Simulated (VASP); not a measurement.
# LiCl (Fm-3m) in VASP: notebook

LiCl is run at these levels: PBEsol; tasks: elastic constants.

Everything below comes from runs of VASP 6.6.1. Logs are shortened: lines on timing, memory, paths and dates and some standing lists are left out, and cuts for length are marked.

**1. The cell of the first run**

Symmetry: Fm-3m, No. 225, cubic system. The conventional cell has a = 4.910 Å, b = 4.910 Å, c = 4.910 Å, α = 90.00°, β = 90.00°, γ = 90.00°. Within 3.2 Å of Li (site symmetry m-3m) lie 6 Cl at 2.45 Å. Within 3.2 Å of Cl (site symmetry m-3m) lie 6 Li at 2.45 Å.

**2. Elastic constants, PBEsol**

The input, INCAR:

```
SYSTEM = LiCl
PREC = Accurate
ENCUT = 600
EDIFF = 1E-8
ISMEAR = 0
SIGMA = 0.01
LREAL = .False.
LASPH = .True.
NELM = 60
ALGO = Normal
ISIF = 3
LWAVE = .False.
LCHARG = .True.
GGA = PS
IBRION = 6
NFREE = 2
POTIM = 0.015
NSW = 1
```

The input, KPOINTS:

```
Automatic mesh
0
Gamma
  8 8 8
  0 0 0
```

The input, POSCAR:

```
LiCl
1.0
    0.0000000000      2.4547867583      2.4547867583
    2.4547867583      0.0000000000      2.4547867583
    2.4547867583      2.4547867583      0.0000000000
Li Cl
1 1
Direct
    0.0000000000      0.0000000000      0.0000000000
    0.5000000000      0.5000000000      0.5000000000
```

Potentials or basis: VASP PAW PBE potentials, release 64 (Li_sv, Cl).

Command:

```bash
$ cat potpaw_PBE.64/Li_sv/POTCAR potpaw_PBE.64/Cl/POTCAR > POTCAR
$ mpirun -np 1 vasp_std > vasp.out
```

OUTCAR:

```text
SYSTEM = LiCl
   PREC = Accurate
   ENCUT = 600
   EDIFF = 1E-8
   ISMEAR = 0
   LREAL = .False.
   LASPH = .True.
   NELM = 60
   ISIF = 3
   GGA = PS
   IBRION = 6
   NFREE = 2
   POTIM = 0.015
   NSW = 1

 ion  position               nearest neighbor table
   1  0.000  0.000  0.000-   2 2.45   2 2.45   2 2.45   2 2.45   2 2.45   2 2.45
   2  0.500  0.500  0.500-   1 2.45   1 2.45   1 2.45   1 2.45   1 2.45   1 2.45

  LATTYP: Found a face centered cubic cell.
 ALAT       =     4.9095735166

  Lattice vectors:

 A1 = (   0.0000000000,   2.4547867583,   2.4547867583)
 A2 = (   2.4547867583,   0.0000000000,   2.4547867583)
 A3 = (   2.4547867583,   2.4547867583,   0.0000000000)

Analysis of symmetry for initial positions (statically):
=====================================================================
 Subroutine PRICEL returns:
 Original cell was already a primitive cell.

 Routine SETGRP: Setting up the symmetry group for a
 face centered cubic supercell.

 Subroutine GETGRP returns: Found 48 space group operations
 (whereof 48 operations were pure point group operations)
 out of a pool of 48 trial point group operations.

The static configuration has the point symmetry O_h .

Analysis of symmetry for dynamics (positions and initial velocities):
=====================================================================
 Subroutine PRICEL returns:
 Original cell was already a primitive cell.

 Routine SETGRP: Setting up the symmetry group for a
 face centered cubic supercell.

 Subroutine GETGRP returns: Found 48 space group operations
 (whereof 48 operations were pure point group operations)
 out of a pool of 48 trial point group operations.

The dynamic configuration has the point symmetry O_h .

 Subroutine INISYM returns: Found 48 space group operations
 (whereof 48 operations are pure point group operations),
 and found     1 'primitive' translations

----------------------------------------------------------------------------------------

                                     Primitive cell

  volume of cell :      29.5850

  direct lattice vectors                    reciprocal lattice vectors
     0.000000000  2.454786758  2.454786758    -0.203683680  0.203683680  0.203683680
     2.454786758  0.000000000  2.454786758     0.203683680 -0.203683680  0.203683680
     2.454786758  2.454786758  0.000000000     0.203683680  0.203683680 -0.203683680

  length of vectors
     3.471592726  3.471592726  3.471592726     0.352790482  0.352790482  0.352790482

  position of ions in fractional coordinates (direct lattice)
     0.000000000  0.000000000  0.000000000
     0.500000000  0.500000000  0.500000000

  ion indices of the primitive-cell ions
   primitive index   ion index
                 1           1
                 2           2

----------------------------------------------------------------------------------------

 KPOINTS: Automatic mesh

Automatic generation of k-mesh.
 Grid dimensions read from file:
 generate k-points for:    8    8    8

 Generating k-lattice:

  Cartesian coordinates                     Fractional coordinates (reciprocal lattice)
    -0.025460460  0.025460460  0.025460460     0.125000000  0.000000000  0.000000000
     0.025460460 -0.025460460  0.025460460     0.000000000  0.125000000  0.000000000
     0.025460460  0.025460460 -0.025460460     0.000000000  0.000000000  0.125000000

  Length of vectors
     0.044098810  0.044098810  0.044098810

  Shift w.r.t. Gamma in fractional coordinates (k-lattice)
     0.000000000  0.000000000  0.000000000

 Subroutine IBZKPT returns following result:
 ===========================================

 Found     29 irreducible k-points:

 Following reciprocal coordinates:
            Coordinates               Weight
  0.000000  0.000000  0.000000      1.000000
  0.125000  0.000000  0.000000      8.000000
  0.250000  0.000000  0.000000      8.000000
  0.375000  0.000000  0.000000      8.000000
[... 55 lines left out ...]
   EFERMI_NEDOS =   21; number of points for ismear=-14 and -15
   IALGO  =     38    algorithm
   IMIX   =      4    mixing-type and parameters
     AMIX     =   0.40;   BMIX     =  1.00
     AMIX_MAG =   1.60;   BMIX_MAG =  1.00
  volume/ion in A,a.u.               =      14.79        99.82
  Fermi-wavevector in a.u.,A,eV,Ry     =   1.140384  2.155013 17.694041  1.300475
  Thomas-Fermi vector in A             =   2.277086
   LORBIT       =      0    0 simple, 1 ext, 2 COOP (PROOUT), +10 PAW based schemes
   GGA     = PS    functional components
   LHFCALC =     F    Hartree Fock is set to
   AEXX    =    0.0000 exact exchange contribution
   IVDW    =     0    specifies the selected vdW correction
   LEPSILON=     F    determine dielectric tensor
   LRPA    =     F    only Hartree local field effects (RPA)
 finite differences with symmetry
 non-spin polarized calculation
 Gauss-broadening in eV      SIGMA  =   0.01
  energy-cutoff  :      600.00
  volume of cell :       29.58
 maximum number of plane-waves:       999
   NGX = 13   NGY = 13   NGZ = 13

--------------------------------------- Ionic step        1  -------------------------------------------

 number of electron      10.0000001 magnetization

 Free energy of the ion-electron system (eV)
  ---------------------------------------------------
  ext. energy  EPLUGINS =         0.00000000
  ---------------------------------------------------
  free energy    TOTEN  =        -7.60554988 eV

  energy without entropy =       -7.60554988  energy(sigma->0) =       -7.60554988

------------------------ aborting loop because EDIFF is reached ----------------------------------------

  FORCE on cell =-STRESS in cart. coord.  units (eV):
  Direction    XX          YY          ZZ          XY          YZ          ZX
  --------------------------------------------------------------------------------------
  -------------------------------------------------------------------------------------
  Total        0.7260970      0.7260970      0.7260970     -0.0000000     -0.0000000      0.0000000
  in kB       39.3218491     39.3218491     39.3218491     -0.0000000     -0.0000000      0.0000000
  external PRESSURE =      39.3218491 kB  Pullay stress =       0.0000000 kB
[... 89 lines left out ...]
  FREE ENERGIE OF THE ION-ELECTRON SYSTEM (eV)
  ---------------------------------------------------
  free  energy   TOTEN  =        -7.5924710436 eV

  energy  without entropy=       -7.5924710436  energy(sigma->0) =       -7.59247104

[... ionic steps 4 to 14 ...]

--------------------------------------- Ionic step       15  -------------------------------------------

 number of electron      10.0000001 magnetization

------------------------ aborting loop because EDIFF is reached ----------------------------------------
[... 67 lines left out ...]
--------------------------------------- Ionic step       17  -------------------------------------------

 number of electron      10.0000000 magnetization

 Free energy of the ion-electron system (eV)
  ---------------------------------------------------
  ext. energy  EPLUGINS =         0.00000000
  ---------------------------------------------------
  free energy    TOTEN  =        -7.60537442 eV

  energy without entropy =       -7.60537442  energy(sigma->0) =       -7.60537442

 E-fermi :   1.8015     XC(G=0):  -9.4944

 val. band max:        1.6080387726   @ k =   0.0000   0.0000   0.0000
 cond. band min:       8.2879579301   @ k =   0.5000   0.0000   0.0000
 fundamental gap:      6.6799191575
 Fermi energy:         1.8015070070

 k-point     1 :       0.0000    0.0000    0.0000
  band No.  band energies     occupation
      1     -41.0279      2.00000
      2     -12.3054      2.00000
      3       1.6077      2.00000
      4       1.6080      2.00000
      5       1.6080      2.00000
      6       8.5663      0.00000
      7      13.5023      0.00000
      8      13.5023      0.00000
      9      13.5037      0.00000
[... 265 lines left out ...]
 k-point    24 :      -0.3750    0.2500    0.1250
  band No.  band energies     occupation
      1     -41.0212      2.00000
      2     -11.3610      2.00000
      3      -1.5461      2.00000
      4      -0.0629      2.00000
      5       0.8665      2.00000
      6       9.9133      0.00000
      7      11.0022      0.00000
      8      12.3424      0.00000
      9      14.0833      0.00000

 [... further k-points ...]

------------------------ aborting loop because EDIFF is reached ----------------------------------------

  FORCE on cell =-STRESS in cart. coord.  units (eV):
  Direction    XX          YY          ZZ          XY          YZ          ZX
  --------------------------------------------------------------------------------------
  -------------------------------------------------------------------------------------
  Total        0.7290586      0.7258478      0.7258478      0.0000000      0.0000000     -0.0000000
  in kB       39.4822346     39.3083496     39.3083496      0.0000000      0.0000000     -0.0000000
  external PRESSURE =      39.3663113 kB  Pullay stress =       0.0000000 kB
[... 17 lines left out ...]
  FREE ENERGIE OF THE ION-ELECTRON SYSTEM (eV)
  ---------------------------------------------------
  free  energy   TOTEN  =        -7.6053744216 eV

  energy  without entropy=       -7.6053744216  energy(sigma->0) =       -7.60537442

 INTERNAL STRAIN TENSORS FROM STRAINED CELLS
 ============================================

 INTERNAL STRAIN TENSOR FOR ION    1 for displacements in x,y,z  (eV/Angst):
          X           Y           Z          XY          YZ          ZX
  --------------------------------------------------------------------------------
  x     0.00000    -0.00000     0.00000    -0.00000    -0.00000    -0.00000
  y     0.00000    -0.00000    -0.00000     0.00000     0.00000    -0.00000
  z     0.00000     0.00000     0.00000     0.00000     0.00000     0.00000

 INTERNAL STRAIN TENSORS FROM DISPLACED ATOMS
 ============================================

 INTERNAL STRAIN TENSOR FOR ION    1 for displacements in x,y,z  (eV/Angst):
          X           Y           Z          XY          YZ          ZX
  --------------------------------------------------------------------------------
  x     0.00000     0.00000     0.00000     0.00000     0.00000     0.00000
  y     0.00000     0.00000     0.00000     0.00000     0.00000     0.00000
  z     0.00000     0.00000     0.00000     0.00000     0.00000     0.00000

 INTERNAL STRAIN TENSOR FOR ION    2 for displacements in x,y,z  (eV/Angst):
          X           Y           Z          XY          YZ          ZX
  --------------------------------------------------------------------------------
  x     0.00000     0.00000     0.00000     0.00000     0.00000     0.00000
  y     0.00000     0.00000     0.00000     0.00000     0.00000     0.00000
  z     0.00000     0.00000     0.00000     0.00000     0.00000     0.00000

 Eigenvectors and eigenvalues of the dynamical matrix
 ----------------------------------------------------

   1 f  =    8.069677 THz    50.703278 2PiTHz  269.175462 cm-1    33.373489 meV
             X         Y         Z           dx          dy          dz
      0.000000  0.000000  0.000000     0.913771   -0.000000    0.000000
      2.454787  2.454787  2.454787    -0.406230    0.000000    0.000000
[... 21 lines left out ...]
   6 f/i=    0.000673 THz     0.004225 2PiTHz    0.022432 cm-1     0.002781 meV
             X         Y         Z           dx          dy          dz
      0.000000  0.000000  0.000000     0.196196   -0.317406   -0.160573
      2.454787  2.454787  2.454787     0.441321   -0.713970   -0.361191

--------------------------------------------------------------------------------------------------------

 ELASTIC MODULI CONTR FROM IONIC RELAXATION (kBar)
 Direction    XX          YY          ZZ          XY          YZ          ZX
 --------------------------------------------------------------------------------
 XX           0.0000      0.0000      0.0000      0.0000      0.0000      0.0000
 YY           0.0000      0.0000      0.0000      0.0000      0.0000      0.0000
 ZZ           0.0000      0.0000      0.0000      0.0000      0.0000      0.0000
 XY           0.0000      0.0000      0.0000      0.0000      0.0000      0.0000
 YZ           0.0000      0.0000      0.0000      0.0000      0.0000      0.0000
 ZX           0.0000      0.0000      0.0000      0.0000      0.0000      0.0000
 --------------------------------------------------------------------------------

 TOTAL ELASTIC MODULI (kBar)
 Direction    XX          YY          ZZ          XY          YZ          ZX
 --------------------------------------------------------------------------------
 XX         957.9572    236.9567    236.9567      0.0000     -0.0000      0.0000
 YY         236.9567    957.9572    236.9567      0.0000     -0.0000      0.0000
 ZZ         236.9567    236.9567    957.9572      0.0000      0.0000     -0.0000
 XY           0.0000      0.0000      0.0000    299.0239      0.0000     -0.0000
 YZ          -0.0000     -0.0000      0.0000      0.0000    299.0239     -0.0000
 ZX           0.0000      0.0000     -0.0000     -0.0000     -0.0000    299.0239
 --------------------------------------------------------------------------------
```

It took 7 min on 1 thread of Intel Xeon Platinum 8259CL at 2.50GHz (Skylake/Cascade Lake), shared host; peak memory 0.22 GiB.

What came out:

```yaml
Elastic_constants_C11_C12_C44: 100, 28, 30 GPa
Voigt_bulk_modulus: 52 GPa
Highest_phonon_frequency_at_Γ_LO-TO_splitting_left_out: 269 cm⁻¹
```

Phonon frequencies in cm⁻¹ (negative: imaginary):
| q point | frequencies |
| --- | --- |
| (0.000, 0.000, 0.000) | 0 0 0 269 269 269 |

Elastic tensor in Voigt notation (GPa, in the Cartesian axes of the cell as first typed):
```
100  28  28   0   0   0
 28 100  28   0   0   0
 28  28 100   0   0   0
  0   0   0  30   0   0
  0   0   0   0  30   0
  0   0   0   0   0  30
```

Clamped-ion elastic tensor (GPa):
```
100  28  28   0   0   0
 28 100  28   0   0   0
 28  28 100   0   0   0
  0   0   0  30   0   0
  0   0   0   0  30   0
  0   0   0   0   0  30
```

Pressure term: the cell is under a pressure of 3.9 GPa, the mean of the first three numbers on OUTCAR's first "in kB" line. With IBRION = 6, VASP's tables follow a convention in which the nine constants of the upper-left block (C11, C12, …, C33) lack the cell's pressure, while stability, moduli and sound speeds follow from the slopes of stress against strain, which include it. So 3.9 GPa was added to those nine, and the others, such as C44, are unchanged. That makes C11 100 GPa in place of 96, and the Voigt bulk modulus 52 GPa in place of 48. The table in the OUTCAR excerpt is as VASP printed it.

Caveat: the cell is under stress, which shifts elastic constants; the cutoff is under 1.25 times the usual one of these potentials, so pressure, stress and relaxed cells hold a basis-set (Pulay) error; the PAW data sets were made with another functional, which shifts forces and pressure a little.

**3. Elastic constants, PBEsol**

This run uses another cell than the first one, of 15.43 Å³/atom.

The input, INCAR:

```
PREC     = Accurate       # precision mode
ENCUT    = 600            # plane-wave cutoff, eV
EDIFF    = 1E-8           # SCF threshold, eV
ISMEAR   = 0              # smearing method
SIGMA    = 0.01           # smearing width, eV
LREAL    = F              # projectors in reciprocal space
LASPH    = T              # aspherical terms in the spheres
NELM     = 80             # most SCF steps
ALGO     = Normal         # electronic algorithm
ISIF     = 3              # what is computed and relaxed
LWAVE    = F              # write WAVECAR
LCHARG   = F              # write CHGCAR
GGA      = PS             # functional
NBANDS   = 12             # bands
IBRION   = 6              # ionic algorithm
NFREE    = 2            
POTIM    = 0.015          # step
NSW      = 1              # ionic steps
```

The input, KPOINTS:

```
regular mesh
0
Gamma
  8 8 8
```

The input, POSCAR:

```
LiCl
1.0
    0.0000000000      2.4894005390      2.4894005390
    2.4894005390      0.0000000000      2.4894005390
    2.4894005390      2.4894005390      0.0000000000
Li Cl
1 1
Direct
    0.0000000000      0.0000000000      0.0000000000
    0.5000000000      0.5000000000      0.5000000000
```

Potentials or basis: VASP PAW PBE potentials, release 64 (Li_sv, Cl).

Command:

```bash
$ cat potpaw_PBE.64/Li_sv/POTCAR potpaw_PBE.64/Cl/POTCAR > POTCAR
$ mpirun -np 1 vasp_std > vasp.out
```

Run time: 8.8 min. Hardware: 1 thread of Intel Xeon Platinum 8259CL at 2.50GHz (Skylake/Cascade Lake), shared host; peak memory 0.24 GiB.

It converged, with:

```yaml
Elastic_constants_C11_C12_C44: 82, 24, 28 GPa
Voigt_bulk_modulus: 43 GPa
Highest_phonon_frequency_at_Γ_LO-TO_splitting_left_out: 240 cm⁻¹
```

Phonon frequencies in cm⁻¹ (negative: imaginary):
| q point | frequencies |
| --- | --- |
| (0.000, 0.000, 0.000) | 0 0 0 240 240 240 |

Elastic tensor in Voigt notation (GPa, in the Cartesian axes of the cell as first typed):
```
82 24 24  0  0  0
24 82 24  0  0  0
24 24 82  0  0  0
 0  0  0 28  0  0
 0  0  0  0 28  0
 0  0  0  0  0 28
```

Clamped-ion elastic tensor (GPa):
```
82 24 24  0  0  0
24 82 24  0  0  0
24 24 82  0  0  0
 0  0  0 28  0  0
 0  0  0  0 28  0
 0  0  0  0  0 28
```

Pressure term: here the cell is under a pressure of 1.9 GPa, so 1.9 GPa was added to the nine constants of the upper-left block (C11, C12, …, C33). That makes C11 82 GPa in place of 80, and the Voigt bulk modulus 43 GPa in place of 42.

Caveat: the cell is under stress, which shifts elastic constants; the cutoff is under 1.25 times the usual one of these potentials, so pressure, stress and relaxed cells hold a basis-set (Pulay) error; the PAW data sets were made with another functional, which shifts forces and pressure a little.
